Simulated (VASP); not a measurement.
# Mo6CO in VASP: further runs, part 2 of 2

VASP 6.6.1. The steps go on from the part before.

### 3 Single point, PBE

Contents of INCAR:

```
  PREC = Accurate
  ENCUT = 1000
  EDIFF = 1E-6
  ISMEAR = 0
  SIGMA = 0.1
  LREAL = F
  LASPH = T
  NELM = 120
  ALGO = Normal
  ISIF = 2
  LWAVE = F
  LCHARG = F
  LDIPOL = T
  IDIPOL = 3
  DIPOL = 0.5 0.5 0.340
  GGA = PE
  NBANDS = 57
  GGA_COMPAT = F
  NELMDL = -8
```

Contents of KPOINTS:

```
regular mesh
0
Gamma
  6 6 1
```

Contents of POSCAR:

```
Mo6CO
1.0
    4.4695765303      0.0000000000      0.0000000000
   -2.2347882651      3.8707668194      0.0000000000
    0.0000000000      0.0000000000     22.2595667262
Mo C O
6 1 1
Direct
    0.6666666667      0.3333333333      0.1796980170
    0.3333333333      0.6666666667      0.2206848206
    0.0000000000      0.0000000000      0.2616716241
    0.6666666667      0.3333333333      0.2990464568
    0.3333333333      0.6666666667      0.3355219825
    0.0000000000      0.0000000000      0.3710569405
    0.1666666667      0.3333333333      0.5134676190
    0.2964328752      0.5928657504      0.5395238314
```

Potentials or basis: VASP PAW PBE potentials, release 64 (Mo_sv, C_h, O_h).

The run is started by

```bash
cat potpaw_PBE.64/Mo_sv/POTCAR potpaw_PBE.64/C_h/POTCAR potpaw_PBE.64/O_h/POTCAR > POTCAR
mpirun -np 1 vasp_std > vasp.out
```

OUTCAR:

```text
PREC = Accurate
   ENCUT = 1000
   EDIFF = 1E-6
   ISMEAR = 0
   LREAL = F
   LASPH = T
   NELM = 120
   ISIF = 2
   GGA = PE
   NELMDL = -8

 ion  position               nearest neighbor table
   1  0.667  0.333  0.180-   4 2.66   2 2.74   2 2.74   2 2.74   3 3.16   3 3.16   3 3.16
   2  0.333  0.667  0.221-   5 2.56   3 2.74   3 2.74   3 2.74   1 2.74   1 2.74   1 2.74   4 3.11
                             4 3.11   4 3.11
   3  0.000  0.000  0.262-   6 2.43   4 2.71   4 2.71   4 2.71   2 2.74   2 2.74   2 2.74   5 3.06
                             5 3.06   5 3.06   1 3.16   1 3.16   1 3.16
   4  0.667  0.333  0.299-   1 2.66   5 2.71   5 2.71   5 2.71   3 2.71   3 2.71   3 2.71   6 3.04
                             6 3.04   6 3.04   2 3.11   2 3.11   2 3.11
[... 992 lines left out ...]
  external PRESSURE =     -22.0647615 kB  Pullay stress =       0.0000000 kB

 VOLUME and BASIS-vectors are now :
 -----------------------------------------------------------------------------
  energy-cutoff  :     1000.00
  volume of cell :      385.11
      direct lattice vectors                 reciprocal lattice vectors
     4.469576530  0.000000000  0.000000000     0.223734842  0.129173371  0.000000000
    -2.234788265  3.870766819  0.000000000     0.000000000  0.258346743  0.000000000
     0.000000000  0.000000000 22.259566726     0.000000000  0.000000000  0.044924504

 POSITION                                       TOTAL-FORCE (eV/Angst)
 -----------------------------------------------------------------------------------
      2.23479      1.29026      4.00000        -0.000000     -0.003412      1.430426
     -0.00000      2.58051      4.91235         0.000000      0.003424     -0.213493
      0.00000      0.00000      5.82470        -0.000000     -0.002652     -1.455042
      2.23479      1.29026      6.65664         0.000000      0.003383     -0.149488
     -0.00000      2.58051      7.46857         0.000000      0.000082      0.097634
      0.00000      0.00000      8.25957         0.000000      0.066141      0.482114
      0.00000      1.29026     11.42957         0.000000      1.959116      0.875340
      0.00000      2.29485     12.00957        -0.000000     -2.026082     -1.067491
 -----------------------------------------------------------------------------------
    total drift:                               -0.000000      0.000099     -0.000199

  FREE ENERGIE OF THE ION-ELECTRON SYSTEM (eV)
  ---------------------------------------------------
  free  energy   TOTEN  =       -73.7710567190 eV

  energy  without entropy=      -73.7185156238  energy(sigma->0) =      -73.74478617

 vacuum level on the upper side and lower side of the slab         4.503         4.134
```

OSZICAR:

```text
N       E                     dE             d eps       ncg     rms          rms(c)
DAV:   1     0.142799459715E+04    0.14280E+04   -0.70688E+04  1722   0.238E+03
DAV:   2     0.793524729790E+01   -0.14201E+04   -0.13887E+04  1721   0.518E+02
DAV:   3    -0.766167859180E+02   -0.84552E+02   -0.81928E+02  2040   0.111E+02
[... 25 lines left out ...]
DAV:  29    -0.737710289548E+02   -0.23014E-04   -0.21588E-06  1292   0.512E-03    0.638E-03
DAV:  30    -0.737710443449E+02   -0.15390E-04   -0.22899E-06  1356   0.574E-03    0.172E-03
DAV:  31    -0.737710514615E+02   -0.71166E-05   -0.64466E-07  1180   0.260E-03    0.648E-04
DAV:  32    -0.737710548558E+02   -0.33943E-05   -0.18838E-07  1132   0.157E-03    0.381E-04
DAV:  33    -0.737710560809E+02   -0.12251E-05   -0.50541E-08  1108   0.889E-04    0.260E-04
DAV:  34    -0.737710567190E+02   -0.63806E-06    0.57677E-09  1100   0.639E-04
   1 F= -.73771057E+02 E0= -.73744786E+02  d E =-.525411E-01
```

Wall time 84 min (1 thread of Intel Xeon Platinum 8488C (Sapphire Rapids), shared host); peak memory 1.4 GiB.

What came out:

* Free energy: -73.7711 eV
* Largest force: 2.290 eV/Å
* Band gap on the k mesh: zero (bands 47 and 48 overlap by 0.06 eV)

Forces on the atoms (eV/Å):
```
Mo   0.000 -0.003  1.430
Mo   0.000  0.003 -0.213
Mo   0.000 -0.003 -1.455
Mo   0.000  0.003 -0.149
Mo   0.000  0.000  0.098
Mo   0.000  0.066  0.482
C    0.000  1.959  0.875
O    0.000 -2.026 -1.067
```

### 4 Single point, PBE

Contents of INCAR:

```
SYSTEM = Mo6CO
PREC = Accurate
ENCUT = 1000
EDIFF = 1E-6
ISMEAR = 0
SIGMA = 0.1
LREAL = .False.
LASPH = .True.
NELM = 120
ALGO = Normal
ISIF = 2
LWAVE = .False.
LCHARG = .False.
LDIPOL = .True.
IDIPOL = 3
DIPOL = 0.5 0.5 0.336
GGA = PE
NBANDS = 57
GGA_COMPAT = .False.
NELMDL = -8
```

Contents of KPOINTS:

```
regular mesh
0
Gamma
  6 6 1
  0 0 0
```

Edit POSCAR of step 3 so:

```diff
@@ -14,3 +14,3 @@
     0.0000000000      0.0000000000      0.3710569405
-    0.1666666667      0.3333333333      0.5134676190
-    0.2964328752      0.5928657504      0.5395238314
+    0.1666666667      0.3333333333      0.4910053668
+    0.2726203322      0.5452406645      0.5278544159
```

The run is started by

```bash
cat potpaw_PBE.64/Mo_sv/POTCAR potpaw_PBE.64/C_h/POTCAR potpaw_PBE.64/O_h/POTCAR > POTCAR
mpirun -np 1 vasp_std > vasp.out
```

Run time: 46 min. Hardware: 1 thread of Intel Xeon Platinum 8488C (Sapphire Rapids), shared host; peak memory 1.4 GiB.

The run converged. Its results:

- Free energy: -73.9712 eV
- Largest force: 1.934 eV/Å
- Band gap on the k mesh: zero (bands 47 and 48 overlap by 0.03 eV)

Forces in eV/Å, atoms in the order of the input:
```
Mo   0.000 -0.028  1.425
Mo   0.000  0.019 -0.160
Mo   0.000 -0.001 -1.636
Mo   0.000  0.060 -0.289
Mo   0.000  0.058  0.161
Mo   0.000  0.146  1.065
C    0.000  1.179  0.735
O    0.000 -1.433 -1.299
```

Levels at points of the mesh, in eV from the Fermi level:
```csv
k point,band 43,band 44,band 45,band 46,band 47,band 48,band 49,band 50,band 51,band 52
"(0.00, 0.00, 0.00)",-1.25,-1.24,-1.22,-1.22,-0.86,0.07,0.97,1.08,1.18,1.20
"(0.50, 0.00, 0.00)",-1.44,-1.27,-0.68,-0.35,0.03,0.05,0.15,0.67,1.23,1.25
"(0.00, 0.50, 0.00)",-1.44,-1.21,-0.61,-0.45,0.03,0.05,0.25,0.64,1.19,1.43
```

### 5 Summary

```csv
cell,gap on the mesh (eV),largest force (eV/Å)
"as given, atomic positions A",none,1.88
"as given, atomic positions B",none,2.29
"as given, atomic positions C",none,1.93
```

Alike in all rows: task single point; level PBE; potentials or basis VASP PAW PBE potentials, release 64 (Mo_sv, C_h, O_h); no spin polarisation; k mesh 6 × 6 × 1; cutoff (eV) 1000; smearing gaussian 0.1 eV.

Absolute energies hang on the potentials; compare differences alone.
